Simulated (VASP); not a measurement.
Input of a VASP 6.6.1 run:

File INCAR:

```
PREC = Accurate ; ENCUT = 600
EDIFF = 1E-7 ; ISMEAR = 0
SIGMA = 0.1 ; LREAL = F
LASPH = T ; NELM = 60
ALGO = Normal ; ISIF = 3
LWAVE = F ; LCHARG = F
GGA = PE ; IBRION = 2
NSW = 100 ; EDIFFG = -0.01
```

The input KPOINTS:

```
Automatic mesh
0
Gamma
  10 10 4
```

The input POSCAR:

```
As
1.0
    3.8160484106      0.0000000000      0.0000000000
    0.0000000000      3.8160484106      0.0000000000
    0.0000000000      0.0000000000     11.1352398546
As
8
Direct
    0.0000000000      0.0000000000      0.7426207338
    0.0000000000      0.0000000000      0.2573792662
    0.5000000000      0.5000000000      0.2573792662
    0.5000000000      0.5000000000      0.7426207338
    0.0000000000      0.0000000000      0.5000000000
    0.5000000000      0.5000000000      0.5000000000
    0.0000000000      0.5000000000      0.0398417923
    0.5000000000      0.0000000000      0.9601582077
```

Potentials or basis: VASP PAW PBE potentials, release 64 (As).

Launch:

```console
$ cat potpaw_PBE.64/As/POTCAR > POTCAR
$ mpirun -np 1 vasp_std > vasp.out
```

Problem. Predict the band gap on the k mesh.

Solution. Zero (bands 20 and 21 overlap by 0.66 eV).

Problem. Predict the relaxed volume.

Solution. 20.64 Å³/atom.

Forces in eV/Å, atoms in the order of the input:
```
As   0.000  0.000 -0.002
As   0.000  0.000  0.002
As   0.000  0.000  0.002
As   0.000  0.000 -0.002
As   0.000  0.000  0.000
As   0.000  0.000  0.000
As   0.000  0.000  0.004
As   0.000  0.000 -0.004
```

Cost: the PBE cell relaxation behind this (8 atoms in its input) needed 39 min (wall time) on one MPI rank of Intel Xeon 8259CL. The host was shared with other jobs.
